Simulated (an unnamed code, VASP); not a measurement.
One calculation of Y, two programs

The input INCAR:

```
PREC     = Accurate       # precision mode
ENCUT    = 500            # plane-wave cutoff, eV
EDIFF    = 1E-6           # SCF threshold, eV
ISMEAR   = -1             # smearing method
SIGMA    = 0.05           # smearing width, eV
LREAL    = F              # projectors in reciprocal space
LASPH    = T              # aspherical terms in the spheres
NELM     = 120            # most SCF steps
ALGO     = Normal         # electronic algorithm
ISIF     = 2              # what is computed and relaxed
LWAVE    = F              # write WAVECAR
LCHARG   = F              # write CHGCAR
NBANDS   = 12             # bands
GGA_COMPAT= F
```

Contents of KPOINTS:

```
regular mesh
0
Gamma
  14 14 14
```

File POSCAR:

```
Y
1.0
   -1.8879332670      1.8879332670      1.8879332670
    1.8879332670     -1.8879332670      1.8879332670
    1.8879332670      1.8879332670     -1.8879332670
Y
1
Direct
    0.0000000000      0.0000000000      0.0000000000
```

Input for the unnamed code:

```yaml
crystal:
  lattice:
    - [-1.887933267, 1.887933267, 1.887933267]
    - [1.887933267, -1.887933267, 1.887933267]
    - [1.887933267, 1.887933267, -1.887933267]
  atoms:
    - { symbol: "Y", position: [0.0, 0.0, 0.0] }
kpoints:
  mp_grid: { grid: [14, 14, 14] }
scf:
  occupations: { method: fermi_dirac, width: 0.05 }
hamiltonian:
  xc: lda
  pseudopotentials: { kind: all_electron, datasets: crystal }
output:
  forces: true
  stress: true
  eigenvalues: true
```

Change from the starting cell: volume scaled by 0.9, crystal datasets.

Alike in both runs: task single point; functional LDA; k mesh 14 × 14 × 14; occupations fermi-dirac, width 0.05 eV; no spin polarisation.

|  | VASP | unnamed code |
| --- | --- | --- |
| version | VASP 6.6.1 | unnamed code |
| potentials or method | VASP PAW LDA potentials, release 64 (Y_sv), cutoff 500 eV | all-electron PAW with datasets made for the crystal, scalar-relativistic |

|  | VASP | unnamed code | unnamed code less VASP |
| --- | --- | --- | --- |
| pressure (GPa) | 5.2 | 5.4 | +0.27 |

LDA's correlation is that of Perdew and Zunger in VASP and of Perdew and Wang (1992) in the unnamed code. The unnamed code ran all-electron here, and VASP with PAW potentials.

How long it took:

|  | unnamed code | VASP |
| --- | --- | --- |
| wall time | 4.6 s | not given |
| run on | 1 thread | 1 core |
| processor | Arm Neoverse V1 | Intel Xeon 8259CL |
| launch command | `dft run input.yaml --threads 1 --pin off --max-ram 2048MiB --backend cpu --events-out ev --progress --plain --runs-dir out` | `mpirun -np 1 vasp_std > vasp.out` |

Each run was timed once on a host shared with other jobs, which can slow it. A run may also have computed things that aren't shown. The unnamed code was a development build.
